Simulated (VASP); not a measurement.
**MnO (rock salt type): single point with PBE**

The system is MnO (rock salt type).

```
CELL_PARAMETERS angstrom
0.00000 2.07948 2.07948
2.07948 0.00000 2.07948
2.07948 2.07948 0.00000
ATOMIC_POSITIONS crystal
Mn 0.00000 0.00000 0.00000
O 0.50000 0.50000 0.50000
```

```json
{"Program": "VASP 6.6.1", "Task": "single point", "Functional": "PBE", "Potentials or basis": "VASP PAW PBE potentials, release 64 (Mn_pv, O)", "Cutoff": "520 eV", "k mesh": "23 × 23 × 23", "Occupations": "fermi-dirac, width 0.0612256 eV", "Spin": "no spin polarisation"}
```

| Item | Value |
| --- | --- |
| Pressure | -8.0 GPa |
| Band gap on the k mesh | zero (an odd number of electrons rules out a gap without spin polarisation) |

Levels at points of the mesh, in eV from the Fermi level:
| k point | band 7 | band 8 | band 9 | band 10 | band 11 | band 12 | band 13 | band 14 |
| --- | --- | --- | --- | --- | --- | --- | --- | --- |
| (0.00, 0.00, 0.00) | -4.61 | -1.62 | -1.62 | -1.62 | -0.87 | -0.87 | 1.39 | 15.40 |

Wall time 2.8 min on 1 thread of Intel Xeon 8259CL, on a shared host, peak memory 0.23 GiB.

Caveat: the cell stands under tension; an odd number of electrons without spin polarisation forces a metal; a magnetic or distorted state may lie lower; the run has no spin polarisation; semilocal functionals often make such compounds metallic where correlation or magnetic order opens a gap, which also shifts bond lengths. With open d or f shells a metallic result of PBE can be an artefact of self-interaction; +U or a hybrid may open a gap.
